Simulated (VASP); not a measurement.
# H14SO6 in VASP: single point with PBE+D3(BJ)

Aim: the single point of H14SO6 with PBE+D3(BJ).

Program: VASP 6.6.1. These are calculated values, not measurements. Logs are shortened: lines on timing, memory, paths and dates and some standing lists are left out, and cuts for length are marked.

## Step 1: The cell of the first run

The cell holds a disordered packing, 21 atoms: a = 6.415 Å, b = 6.415 Å, c = 6.415 Å, α = 90.00°, β = 90.00°, γ = 90.00°.

## Step 2: Single point, PBE+D3(BJ)

Contents of INCAR:

```
SYSTEM = H14SO6
PREC = Accurate
ENCUT = 520
EDIFF = 1E-6
ISMEAR = -1
SIGMA = 0.05
LREAL = .False.
LASPH = .True.
NELM = 120
ALGO = Normal
ISIF = 2
LWAVE = .False.
LCHARG = .False.
GGA = PE
IVDW = 12
NBANDS = 44
GGA_COMPAT = .False.
```

Contents of KPOINTS:

```
Automatic mesh
0
Gamma
  1 1 1
  0 0 0
```

Contents of POSCAR:

```
H14SO6
1.0
    6.4150690000      0.0000000000      0.0000000000
    0.0000000000      6.4150690000      0.0000000000
    0.0000000000      0.0000000000      6.4150690000
O H S
6 14 1
Direct
    0.3882732984      0.3001838328      0.4153501700
    0.3948515597      0.8335685867      0.5237044216
    0.1416664419      0.2325929776      0.7550659237
    1.0345329099      0.4372517271      0.1615882853
    0.8477539369     -0.0212780252      0.9475502134
    0.8839655505      0.8444492179      0.3866988804
    0.3026623720      0.3352886773      0.2866064262
    0.4588259300      0.4291614011      0.4768304129
    0.4349758358      0.9562796597      0.4530894368
    0.2499895169      0.8223606013      0.4840322060
    0.2744475547      0.2026946242      0.7041857227
    0.0407789846      0.2283529608      0.6486757976
    0.9202862822      0.5347721123      0.2187661582
    1.0518359195      0.4561135664      0.0124862258
    0.7598515308      0.0754317685      1.0073157436
    0.9584620212      0.0617140673      0.9089068255
    0.8736928629      0.8440906871      0.2372227017
    0.7514962037      0.8953761838      0.4135263393
    0.6076629885      0.6582781884      0.7403973363
    0.3633943766      0.5523401229      0.8399130235
    0.5610539809      0.5096437778      0.8797878869
```

Potentials or basis: VASP PAW PBE potentials, release 64 (O, H, S).

The run is started by

```
$ cat potpaw_PBE.64/O/POTCAR potpaw_PBE.64/H/POTCAR potpaw_PBE.64/S/POTCAR > POTCAR
$ mpirun -np 1 vasp_gam > vasp.out
```

OUTCAR:

```text
SYSTEM = H14SO6
   PREC = Accurate
   ENCUT = 520
   EDIFF = 1E-6
   ISMEAR = -1
   LREAL = .False.
   LASPH = .True.
   NELM = 120
   ISIF = 2
   GGA = PE
   IVDW = 12
 IVDW          = 12

 ion  position               nearest neighbor table
   1  0.388  0.300  0.415-   7 1.02   8 1.02
   2  0.395  0.834  0.524-   9 0.94  10 0.97
   3  0.142  0.233  0.755-  11 0.93  12 0.94
   4  0.035  0.437  0.162-  14 0.97  13 1.03
   5  0.848  0.979  0.948-  16 0.92  15 0.92
   6  0.884  0.844  0.387-  18 0.93  17 0.96
   7  0.303  0.335  0.287-   1 1.02
   8  0.459  0.429  0.477-   1 1.02
   9  0.435  0.956  0.453-   2 0.94
  10  0.250  0.822  0.484-   2 0.97
  11  0.274  0.203  0.704-   3 0.93
  12  0.041  0.228  0.649-   3 0.94
  13  0.920  0.535  0.219-   4 1.03
  14  0.052  0.456  0.012-   4 0.97
  15  0.760  0.075  0.007-   5 0.92
  16  0.958  0.062  0.909-   5 0.92
  17  0.874  0.844  0.237-   6 0.96
  18  0.751  0.895  0.414-   6 0.93
  19  0.608  0.658  0.740-  21 1.34
  20  0.363  0.552  0.840-  21 1.32
  21  0.561  0.510  0.880-  20 1.32  19 1.34

  LATTYP: Found a simple cubic cell.
 ALAT       =     6.4150690000

  Lattice vectors:

 A1 = (   6.4150690000,   0.0000000000,   0.0000000000)
 A2 = (   0.0000000000,   6.4150690000,   0.0000000000)
 A3 = (   0.0000000000,   0.0000000000,   6.4150690000)

Analysis of symmetry for initial positions (statically):
=====================================================================
 Subroutine PRICEL returns:
 Original cell was already a primitive cell.

 Routine SETGRP: Setting up the symmetry group for a
 simple cubic supercell.

 Subroutine GETGRP returns: Found  1 space group operations
 (whereof  1 operations were pure point group operations)
 out of a pool of 48 trial point group operations.

The static configuration has the point symmetry C_1 .

Analysis of symmetry for dynamics (positions and initial velocities):
=====================================================================
 Subroutine PRICEL returns:
 Original cell was already a primitive cell.

 Routine SETGRP: Setting up the symmetry group for a
 simple cubic supercell.

 Subroutine GETGRP returns: Found  1 space group operations
[... 116 lines left out ...]
   NELM   =    120;   NELMIN=  2; NELMDL= -5     # of ELM steps
   EDIFF  = 0.1E-05   stopping-criterion for ELM
   LREAL  =      F    real-space projection
   EDIFFG = 0.1E-04   stopping-criterion for IOM
   NSW    =      0    number of steps for IOM
   IBRION =     -1    ionic relax: 0-MD 1-quasi-New 2-CG
   NFREE  =      0    steps in history (QN), initial steepest desc. (CG)
   ISIF   =      2    stress and relaxation
   ISYM   =      2    0-nonsym 1-usesym 2-fastsym
   POTIM  = 0.5000    time-step for ionic-motion
   TEBEG  =    0.0;   TEEND  =   0.0 temperature during run
   PSTRESS=    0.0 pullay stress
   NELECT =      56.0000    total number of electrons
   NUPDOWN=      -1.0000    fix difference up-down
   EMIN   =  10.00;   EMAX   =-10.00  energy-range for DOS
   EFERMI =   0.00;   METHOD = LEGACY
   ISMEAR =    -1;   SIGMA  =   0.05  broadening in eV -4-tet -1-fermi 0-gaus
   EFERMI_NEDOS =   21; number of points for ismear=-14 and -15
   IALGO  =     38    algorithm
   IMIX   =      4    mixing-type and parameters
     AMIX     =   0.40;   BMIX     =  1.00
     AMIX_MAG =   1.60;   BMIX_MAG =  1.00
  volume/ion in A,a.u.               =      12.57        84.84
  Fermi-wavevector in a.u.,A,eV,Ry     =   0.976344  1.845023 12.969720  0.953248
  Thomas-Fermi vector in A             =   2.106955
   LORBIT       =      0    0 simple, 1 ext, 2 COOP (PROOUT), +10 PAW based schemes
   GGA     = PE    functional components
   LHFCALC =     F    Hartree Fock is set to
   AEXX    =    0.0000 exact exchange contribution
   IVDW    =    12    specifies the selected vdW correction
   LEPSILON=     F    determine dielectric tensor
   LRPA    =     F    only Hartree local field effects (RPA)
 non-spin polarized calculation
  energy-cutoff  :      520.00
  volume of cell :      264.00
 maximum number of plane-waves:      3562
 NGX is ok and might be reduce to    48
   NGX = 23   NGY = 23   NGZ = 23

 number of electron      55.9999984 magnetization

 Free energy of the ion-electron system (eV)
  ---------------------------------------------------
  ext. energy  EPLUGINS =         0.00000000
  ---------------------------------------------------
  free energy    TOTEN  =       -97.31522572 eV

  energy without entropy =      -97.31522572  energy(sigma->0) =      -97.31522572

 E-fermi :  -2.0101     XC(G=0):  -6.2911

 val. band max:       -3.2254084803   @ k =   0.0000   0.0000   0.0000
 cond. band min:       0.6489994628   @ k =   0.0000   0.0000   0.0000
 fundamental gap:      3.8744079431
 Fermi energy:        -2.0101495742

 k-point     1 :       0.0000    0.0000    0.0000
  band No.  band energies     occupation
      1     -23.0165      2.00000
      2     -22.8399      2.00000
      3     -22.6564      2.00000
      4     -22.5570      2.00000
      5     -21.9939      2.00000
      6     -21.5021      2.00000
[... 32 lines left out ...]
     39       6.1030      0.00000
     40       6.5717      0.00000
 [bands above 40 left out]

------------------------ aborting loop because EDIFF is reached ----------------------------------------

 Edisp (eV)   -0.70103

 E8    (eV) :    -0.1569

  FORCE on cell =-STRESS in cart. coord.  units (eV):
  Direction    XX          YY          ZZ          XY          YZ          ZX
  --------------------------------------------------------------------------------------
  -------------------------------------------------------------------------------------
  Total       6.58085     1.56650     2.40134     0.50240    -1.79855    -3.91804
  in kB      39.93819     9.50684    14.57335     3.04902   -10.91514   -23.77799
  external pressure =       21.34 kB  Pullay stress =        0.00 kB

 VOLUME and BASIS-vectors are now :
 -----------------------------------------------------------------------------
  energy-cutoff  :      520.00
  volume of cell :      264.00
      direct lattice vectors                 reciprocal lattice vectors
     6.415069000  0.000000000  0.000000000     0.155882969  0.000000000  0.000000000
     0.000000000  6.415069000  0.000000000     0.000000000  0.155882969  0.000000000
     0.000000000  0.000000000  6.415069000     0.000000000  0.000000000  0.155882969

 POSITION                                       TOTAL-FORCE (eV/Angst)
 -----------------------------------------------------------------------------------
      2.49080      1.92570      2.66450         0.522102      0.996081     -0.653425
      2.53300      5.34740      3.35960        -0.193642     -1.151851      0.656380
      0.90880      1.49210      4.84380        -1.660544      0.626432      3.074361
      0.22153      2.80500      1.03660        -1.215380      0.924868      1.218398
      5.43840      6.27857      6.07860        -0.940282     -3.570925      0.006048
      5.67070      5.41720      2.48070         1.970235     -1.071370     -0.157422
[... 13 lines left out ...]
      2.33120      3.54330      5.38810        -0.712894     -0.060137      0.061258
      3.59920      3.26940      5.64390         0.539684     -0.086494      0.108929
 -----------------------------------------------------------------------------------
    total drift:                               -0.000439      0.000690      0.000128

  FREE ENERGIE OF THE ION-ELECTRON SYSTEM (eV)
  ---------------------------------------------------
  free  energy   TOTEN  =       -98.0162572478 eV

  energy  without entropy=      -98.0162572477  energy(sigma->0) =      -98.01625725
```

It took 22 s on 1 thread of Intel Xeon 8481C, shared host; peak memory 0.31 GiB.

What came out:

```
Free energy                : -98.0163 eV
Pressure                   : 2.1 GPa
Largest force              : 3.693 eV/Å
Dispersion energy per atom : -0.033 eV
```

Forces in eV/Å, atoms in the order of the input:
```
O    0.522  0.996 -0.653
O   -0.194 -1.152  0.656
O   -1.661  0.626  3.074
O   -1.215  0.925  1.218
O   -0.940 -3.571  0.006
O    1.970 -1.071 -0.157
H    0.684  0.312  1.578
H   -1.081 -1.434 -1.163
H    0.435  1.650 -0.623
H   -0.530 -0.252  0.031
H    1.831 -0.392 -1.404
H   -0.595 -0.090 -1.583
H    1.728 -1.238 -1.022
H   -0.316  0.109 -0.209
H   -2.155  1.863  1.254
H    3.072  1.654 -1.073
H    0.650  0.193 -1.340
H   -2.370  0.834  1.276
H    0.339  0.183 -0.036
H   -0.713 -0.060  0.061
S    0.540 -0.086  0.109
```

Caveat: the k points lie up to 0.98 Å⁻¹ apart, too coarse for converged energies, forces and pressures.
